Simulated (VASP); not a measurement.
A run of VASP 6.6.1 is set up as follows.

File INCAR:

```
PREC = Accurate
ENCUT = 500
EDIFF = 1E-6
ISMEAR = 0
SIGMA = 0.01
LREAL = F
LASPH = T
NELM = 120
ALGO = Normal
ISIF = 2
LWAVE = F
LCHARG = T
GGA = PS
LELF = T
LVHAR = T
NBANDS = 17
GGA_COMPAT = F
```

The input KPOINTS:

```
Automatic mesh
0
Gamma
  10 10 10
```

The input POSCAR:

```
SnTe
1.0
    0.0000000000      3.1442898076      3.1442898076
    3.1442898076      0.0000000000      3.1442898076
    3.1442898076      3.1442898076      0.0000000000
Sn Te
1 1
Direct
    0.0000000000      0.0000000000      0.0000000000
    0.5000000000      0.5000000000      0.5000000000
```

Potentials or basis: VASP PAW PBE potentials, release 64 (Sn_d, Te).

Launch:

```sh
$ cat potpaw_PBE.64/Sn_d/POTCAR potpaw_PBE.64/Te/POTCAR > POTCAR
$ mpirun -np 1 vasp_std > vasp.out
```

**Question.** What does it give for the pressure?

**Answer.** 0.0 GPa.

**Question.** Estimate the band gap on the k mesh.

**Answer.** 0.16 eV.

Caveat: semilocal functionals underestimate gaps, and a narrow one can read as zero; the PAW data sets were made with another functional, which shifts forces and pressure a little; spin-orbit coupling is left out, which moves the levels of the heavy elements. A k mesh can miss the band edges.

Timing: the PBEsol single point behind this (2 atoms in its input) took 27 s of wall time on one MPI rank of Intel Xeon 8481C. The host was shared with other jobs, which can slow a run.
